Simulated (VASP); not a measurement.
Write the native input for VASP 6.6.1 that does the following.

```yaml
Task: electric field gradients
Functional: PBEsol
Potentials_or_basis: VASP PAW PBE potentials, release 64 (Nb_sv)
Cutoff: 520 eV
k_mesh: 16 × 16 × 16
Occupations: fermi-dirac, width 0.08 eV
Spin: no spin polarisation
Dipole_correction: no
Further_INCAR_settings: ALGO = Normal; EDIFF = 1e-08; NBANDS = 12
```

The structure of Nb lies in POSCAR:

```
Nb
1.0
   -1.6549121188      1.6549121188      1.6549121188
    1.6549121188     -1.6549121188      1.6549121188
    1.6549121188      1.6549121188     -1.6549121188
Nb
1
Direct
    0.0000000000      0.0000000000      0.0000000000
```

The input as run:

INCAR

```
SYSTEM = Nb
ALGO = Normal
EDIFF = 1E-8
ENCUT = 520
GGA = PS
ISIF = 2
ISMEAR = -1
LASPH = .True.
LCHARG = .False.
LEFG = .True.
LREAL = .False.
LWAVE = .False.
NBANDS = 12
NELM = 100
PREC = Accurate
SIGMA = 0.08
```

KPOINTS

```
k-points
0
Gamma
  16 16 16
  0 0 0
```

Potentials or basis: VASP PAW PBE potentials, release 64 (Nb_sv).

Command:

```console
$ cat potpaw_PBE.64/Nb_sv/POTCAR > POTCAR
$ mpirun -np 1 vasp_std > vasp.out
```

Results of the run:

```yaml
Pressure: -6.3 GPa
```

Caveat: without QUAD_EFG the Cq values of the log hold for a quadrupole moment of 1 mb, not for the nuclei; the PAW data sets were made with another functional, which shifts forces and pressure a little.

Wall time 11 s on 1 thread of Intel(R) Xeon(R) 6975P-C (Granite Rapids), on a shared host, peak memory 0.15 GiB.
